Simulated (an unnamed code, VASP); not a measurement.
**Two plane-wave programs on BiIr**

Contents of INCAR:

```
PREC = Accurate
ENCUT = 500
EDIFF = 1E-6
ISMEAR = 0
SIGMA = 0.05
LREAL = F
LASPH = T
NELM = 120
ALGO = Normal
ISIF = 2
LWAVE = F
LCHARG = F
GGA = PE
NBANDS = 19
GGA_COMPAT = F
```

File KPOINTS:

```
regular mesh
0
Gamma
  10 10 10
```

Contents of POSCAR:

```
BiIr
1.0
    0.0306747697      3.0674769725      3.0674769725
    3.0674769725      0.0306747697      3.0674769725
    3.0981517422      3.0981517422      0.0000000000
Ir Bi
1 1
Direct
    0.0000000000      0.0000000000      0.0000000000
    0.2500000000      0.2500000000      0.2500000000
```

Input for the unnamed code:

```yaml
crystal:
  lattice:
    - [0.0306747697, 3.0674769725, 3.0674769725]
    - [3.0674769725, 0.0306747697, 3.0674769725]
    - [3.0981517422, 3.0981517422, 0.0]
  atoms:
    - { symbol: Ir, position: [0.0, 0.0, 0.0] }
    - { symbol: Bi, position: [0.25, 0.25, 0.25] }
basis:
  ecutwfc: 420
  ecutrho_ratio: 4
kpoints:
  mp_grid: { grid: [10, 10, 10] }
hamiltonian:
  xc: pbe
scf:
  occupations: { method: gaussian, width: 0.05 }
output:
  forces: true
  stress: true
  eigenvalues: true
```

Change from the starting cell: strain e6 = +0.02, atoms carried along.

Alike in both runs: task single point; functional PBE; k mesh 10 × 10 × 10; occupations gaussian, width 0.05 eV; no spin polarisation.

|  | VASP | unnamed code |
| --- | --- | --- |
| version | VASP 6.6.1 | unnamed code |
| potentials or method | VASP PAW PBE potentials, release 64 (Ir, Bi_d), cutoff 500 eV | scalar-relativistic, plane waves, PAW |
| valence electrons in the cell | 24 | 32 |

|  | VASP | unnamed code | unnamed code less VASP |
| --- | --- | --- | --- |
| gap on the k mesh at the Fermi level (eV) | none | none | - |
| pressure (GPa) | 0.1 | 0.1 | -0.05 |
| traceless stress, the component that is largest in VASP (GPa) | -1.00 | -0.98 | +0.015 |
| rms of the force components (eV/Å) | 0.161 | 0.159 | -0.0021 |

Atom by atom the forces differ by 0.002 eV/Å (rms over components). A gap of «none» marks a metal or a gap that the smearing closes. VASP's potentials hold 24 valence electrons a cell and the unnamed code's 32, so a difference there can come from the potentials and not from the codes.

Neither program's run includes spin-orbit coupling.

How long it took:

- unnamed code: 6.9 s of wall time on 2 threads of an Arm Neoverse V2, started by `dft run input.yaml --threads 2 --pin off --max-ram 2662MiB --backend cpu --events-out ev --progress --plain --runs-dir out`.

Each time is that of a single run on a host shared with other jobs, which can slow it. A run may also have computed things that aren't shown. The unnamed code was a development build. These times show the scale of the cost.
